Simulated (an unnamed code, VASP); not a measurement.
**One calculation of Zn, two programs**

```
Zn
1.0
     2.67365    0.00000    0.00000
    -1.33683    2.31545    0.00000
     0.00000    0.00000    4.96313
Zn
2
Direct
  0.33333 0.66667 0.25000
  0.66667 0.33333 0.75000
```

Change from the starting cell: volume scaled by 1.01.

Alike in both runs: task single point; functional PBE; k mesh 18 × 18 × 8; occupations fermi-dirac, width 0.03 eV; no spin polarisation.

|  | VASP | unnamed code |
| --- | --- | --- |
| version | VASP 6.6.1 | unnamed code |
| potentials or method | VASP PAW PBE potentials, release 64 (Zn), cutoff 520 eV | all-electron LAPW, scalar-relativistic |

|  | VASP | unnamed code | unnamed code less VASP |
| --- | --- | --- | --- |
| pressure (GPa) | -0.7 | -1.0 | -0.32 |
| traceless stress, the component that is largest in VASP (GPa) | 0.82 | 0.93 | +0.110 |

The unnamed code ran all-electron here, and VASP with PAW potentials.

Run times:

- unnamed code: 50 s of wall time on 1 thread of an Arm Neoverse V1, started by `dft run input.yaml --threads 1 --pin off --max-ram 3072MiB --backend cpu --events-out ev --progress --plain --runs-dir out`.

Each time is that of a single run on a shared host, so it is rough. A run may also have computed things that aren't shown. The unnamed code was a development build. These times show the scale of the cost.
